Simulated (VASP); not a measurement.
Here is a VASP 6.6.1 calculation.

INCAR

```
SYSTEM = ScGa3
ALGO = Fast ; EDIFF = 1E-8
ENCUT = 520 ; GGA = PS
IBRION = 8 ; ISIF = 2
ISMEAR = 0 ; LASPH = .TRUE.
LCHARG = .TRUE. ; LREAL = .FALSE.
LWAVE = .FALSE. ; NBANDS = 33
NELM = 100 ; NSW = 1
PREC = Accurate ; SIGMA = 0.15
```

The input KPOINTS:

```
k-points
0
G
  8 8 8
  0 0 0
```

The input POSCAR:

```
ScGa3
1.0
    4.0535897951      0.0000000000      0.0000000000
    0.0000000000      4.0535897951      0.0000000000
    0.0000000000      0.0000000000      4.0535897951
Sc Ga
1 3
Direct
    0.0000000000      0.0000000000      0.0000000000
    0.0000000000      0.5000000000      0.5000000000
    0.5000000000      0.5000000000      0.0000000000
    0.5000000000      0.0000000000      0.5000000000
```

Potentials or basis: VASP PAW PBE potentials, release 64 (Sc_sv, Ga_d).

The run is started by

```sh
$ cat potpaw_PBE.64/Sc_sv/POTCAR potpaw_PBE.64/Ga_d/POTCAR > POTCAR
$ mpirun -np 1 vasp_std > vasp.out
```

Predict the highest phonon frequency at Γ.

256 cm⁻¹.

Phonon frequencies in cm⁻¹ (negative: imaginary):
| q point | frequencies |
| --- | --- |
| (0.000, 0.000, 0.000) | 0 0 0 136 136 136 137 137 137 256 256 256 |

The PBEsol phonon run behind this took 35 min of wall time on one MPI rank of Intel Xeon Platinum 8559C (Emerald Rapids). The host was shared with other jobs.
